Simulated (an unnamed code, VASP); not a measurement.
# AlCu3: VASP beside the unnamed code

Contents of INCAR:

```
SYSTEM = AlCu3
PREC = Accurate
ENCUT = 520
EDIFF = 1E-6
ISMEAR = -1
SIGMA = 0.05
LREAL = .FALSE.
LASPH = .TRUE.
NELM = 80
ALGO = Fast
ISIF = 2
LWAVE = .FALSE.
LCHARG = .FALSE.
GGA = PS
NBANDS = 26
```

The input KPOINTS:

```
Automatic mesh
0
G
  8 8 8
  0 0 0
```

File POSCAR:

```
AlCu3
1.0
    0.0000000000      2.9446530347      2.9446530347
    2.9446530347      0.0000000000      2.9446530347
    2.9446530347      2.9446530347      0.0000000000
Cu Al
3 1
Direct
    0.7500000000      0.7500000000      0.7500000000
    0.2500000000      0.2500000000      0.2500000000
    0.5000000000      0.5000000000      0.5000000000
    0.0000000000      0.0000000000      0.0000000000
```

input.yaml

```yaml
crystal:
  lattice:
    - [0.0, 2.9446530347, 2.9446530347]
    - [2.9446530347, 0.0, 2.9446530347]
    - [2.9446530347, 2.9446530347, 0.0]
  atoms:
    - { symbol: Cu, position: [0.75, 0.75, 0.75] }
    - { symbol: Cu, position: [0.25, 0.25, 0.25] }
    - { symbol: Cu, position: [0.5, 0.5, 0.5] }
    - { symbol: Al, position: [0.0, 0.0, 0.0] }
kpoints:
  mp_grid: { grid: [8, 8, 8] }
scf:
  occupations: { method: fermi_dirac, width: 0.05 }
hamiltonian:
  xc: pbesol
  pseudopotentials: { kind: all_electron, lapw: { basis_error: 0.001 } }
output:
  forces: true
  stress: true
  eigenvalues: true
```

Change from the starting cell: volume scaled by 1.06.

Alike in both runs: task single point; functional PBEsol; k mesh 8 × 8 × 8; occupations fermi-dirac, width 0.05 eV; no spin polarisation.

|  | VASP | unnamed code |
| --- | --- | --- |
| version | VASP 6.6.1 | unnamed code |
| potentials or method | VASP PAW PBE potentials, release 64 (Cu, Al), cutoff 520 eV | all-electron LAPW, scalar-relativistic |

The unnamed code gave:

* gap on the k mesh at the Fermi level (eV): none
* pressure (GPa): -8.3

Question: What did VASP give for the same quantities?

Answer: gap on the k mesh at the Fermi level (eV): none; pressure (GPa): -7.7.

VASP's potentials were made for PBE, not for PBEsol. A gap of «none» marks a metal or a gap that the smearing closes. The unnamed code ran all-electron here, and VASP with PAW potentials.

Cost of the runs:

- unnamed code: 13 s of wall time on 2 threads of an Arm Neoverse V2, started by `dft run input.yaml --threads 2 --pin off --max-ram 8192MiB --backend cpu --events-out ev --progress --plain --runs-dir out`.

Each time is that of a single run on a host shared with other jobs, which can slow it. A run may also have computed things that aren't shown. The unnamed code was a development build. These times show the scale of the cost.
